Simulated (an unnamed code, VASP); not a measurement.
One calculation of NbCd3, two programs

The input INCAR:

```
SYSTEM = NbCd3
PREC     = Accurate       ! precision mode
ENCUT    = 520            ! plane-wave cutoff, eV
EDIFF    = 1E-6           ! SCF threshold, eV
ISMEAR   = -1             ! smearing method
SIGMA    = 0.08           ! smearing width, eV
LREAL    = .False.        ! projectors in reciprocal space
LASPH    = .True.         ! aspherical terms in the spheres
NELM     = 100            ! most SCF steps
ALGO     = Normal         ! electronic algorithm
ISIF     = 2              ! what is computed and relaxed
LWAVE    = .False.        ! write WAVECAR
LCHARG   = .True.         ! write CHGCAR
GGA      = CA             ! functional
LELF     = .True.         ! ELF
LVHAR    = .True.       
NBANDS   = 32             ! bands
```

KPOINTS

```
Automatic mesh
0
Gamma
  9 9 9
  0 0 0
```

File POSCAR:

```
NbCd3
1.0
    4.1580335573      0.0000000000      0.0000000000
    0.0000000000      4.1580335573      0.0000000000
    0.0000000000      0.0000000000      4.1580335573
Nb Cd
1 3
Direct
    0.0000000000      0.0000000000      0.0000000000
    0.0000000000      0.5000000000      0.5000000000
    0.5000000000      0.0000000000      0.5000000000
    0.5000000000      0.5000000000      0.0000000000
```

Input for the unnamed code:

```yaml
crystal:
  lattice:
    - [4.1580335573, 0.0, 0.0]
    - [0.0, 4.1580335573, 0.0]
    - [0.0, 0.0, 4.1580335573]
  atoms:
    - { symbol: Nb, position: [0.0, 0.0, 0.0] }
    - { symbol: Cd, position: [0.0, 0.5, 0.5] }
    - { symbol: Cd, position: [0.5, 0.0, 0.5] }
    - { symbol: Cd, position: [0.5, 0.5, 0.0] }
kpoints:
  mp_grid: { grid: [9, 9, 9] }
  band_path:
    path:
      - [0.0, 0.0, 0.0]
      - [0.0, 0.5, 0.0]
      - [0.5, 0.5, 0.0]
      - [0.0, 0.0, 0.0]
      - [0.5, 0.5, 0.5]
      - [0.0, 0.5, 0.0]
      - [0.5, 0.5, 0.5]
      - [0.5, 0.5, 0.0]
    npoints: 5
scf:
  occupations: { method: fermi_dirac, width: 0.08 }
hamiltonian:
  xc: lda
  pseudopotentials: { kind: all_electron, lapw: { basis_error: 0.0005 } }
output:
  forces: true
  stress: true
  eigenvalues: true
```

Change from the starting cell: volume scaled by 0.96.

Alike in both runs: task single point; functional LDA; k mesh 9 × 9 × 9; occupations fermi-dirac, width 0.08 eV; no spin polarisation.

```csv
,VASP,unnamed code
version,VASP 6.6.1,unnamed code
potentials or method,"VASP PAW LDA potentials, release 64 (Nb_sv, Cd), cutoff 520 eV","all-electron LAPW, scalar-relativistic"
```

```csv
,VASP,unnamed code,unnamed code less VASP
pressure (GPa),3.5,2.5,-1.01
```

LDA's correlation is that of Perdew and Zunger in VASP and of Perdew and Wang (1992) in the unnamed code. The unnamed code ran all-electron here, and VASP with PAW potentials.

Run times:

|  | unnamed code | VASP |
| --- | --- | --- |
| wall time | 79 s | not given |
| run on | 1 thread | 1 core |
| processor | Arm Neoverse V1 | AMD EPYC 7R43 (Zen 3) |
| launch command | `dft run input.yaml --threads 1 --pin off --max-ram 4096MiB --backend cpu --events-out ev --progress --plain --runs-dir out` | `mpirun -np 1 vasp_std > vasp.out` |

Each run was timed once on a shared host, so it is rough. A run may also have computed things that aren't shown. The unnamed code was a development build. These times show the scale of the cost.
